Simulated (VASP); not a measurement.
Runs of VASP 6.6.1 on TiB2. The structure is that of space group P6/mmm (No. 191), or close to it. The cells are those of the table. 

```tsv
cell	cutoff (eV)	gap on the mesh (eV)	pressure (GPa)
a = 3.019, b = 3.019, c = 3.218 Å, angles 90.0, 90.0, 120.0°, 3 atoms	520	none	-2.2
a = 3.069, b = 3.069, c = 3.271 Å, angles 90.0, 90.0, 120.0°, 3 atoms	520	none	-13.8
a = 3.049, b = 3.049, c = 3.250 Å, angles 90.0, 90.0, 120.0°, 3 atoms	520	none	(a)
a = 2.999, b = 2.999, c = 3.228 Å, angles 90.0, 90.0, 120.0°, 3 atoms	420	none	0.6
```

Alike in all rows: task electric field gradients; level PBEsol; potentials or basis VASP PAW PBE potentials, release 64 (Ti_sv, B); no spin polarisation; k mesh 15 × 15 × 13; smearing fermi-dirac 0.08 eV.

Task: Estimate the missing entries.

Result: (a) -9.5.

Caveats: the PAW data sets were made with another functional, which shifts forces and pressure a little; the cell stands under tension (at least some runs); the stress differs along the axes, from -5 to 3 GPa (at least some runs).

A gap of «none» marks levels without a gap at the run's occupations.

Time and hardware: 4 timed runs behind this (inputs of 3 atoms) needed 42 to 57 s of wall time each, on one MPI rank of Intel Xeon 8481C or Intel Xeon Platinum 8488C (Sapphire Rapids). Launch command: `mpirun -np 1 vasp_std > vasp.out`. The hosts were shared with other jobs.
